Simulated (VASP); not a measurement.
The system is Zr.

```
Zr
1.0
     0.00000    3.15581    3.15581
     3.15581    0.00000    3.15581
     3.15581    3.15581    0.00000
Zr
2
Direct
  0.12500 0.12500 0.12500
  0.87500 0.87500 0.87500
```

This isn't the form of Zr at room conditions, which is hcp.

```yaml
Program: VASP 6.6.1
Task: relaxation of cell and atoms
Functional: RPBE
Potentials_or_basis: VASP PAW PBE potentials, release 64 (Zr_sv)
Cutoff: 500 eV
k_mesh: 9 × 9 × 9
Occupations: fermi-dirac, width 0.1 eV
Spin: no spin polarisation
```

At the start: pressure 1.0 GPa; volume 31.43 Å³/atom.

Task: Where does the relaxation end?

Result: Over 3 steps the energy falls by 3.0 meV/atom and the volume is 32.42 Å³/atom (+3.2 %); space group Fd-3m (No. 227, to 0.1 Å) before and after.

The path:
| step | energy change (eV) | largest force (eV/Å) | pressure (GPa) | volume (Å³) |
| --- | --- | --- | --- | --- |
| 1 | 0.0000 | 0.0000 | 1.01 | 62.86 |
| 2 | -0.0061 | 0.0000 | 0.08 | 64.68 |
| 3 | -0.0061 | 0.0000 | 0.00 | 64.85 |

Final structure:
```
Zr
1.0
     0.00000    3.18876    3.18876
     3.18876    0.00000    3.18876
     3.18876    3.18876    0.00000
Zr
2
Direct
  0.12500 0.12500 0.12500
  0.87500 0.87500 0.87500
```

Caveat: the PAW data sets were made with another functional, which shifts forces and pressure a little.

Cost: the RPBE cell relaxation behind this (2 atoms in its input) took 69 s (wall time) on one MPI rank of Intel Xeon 8481C. Launch command: `mpirun -np 1 vasp_std > vasp.out`. The host was shared with other jobs.
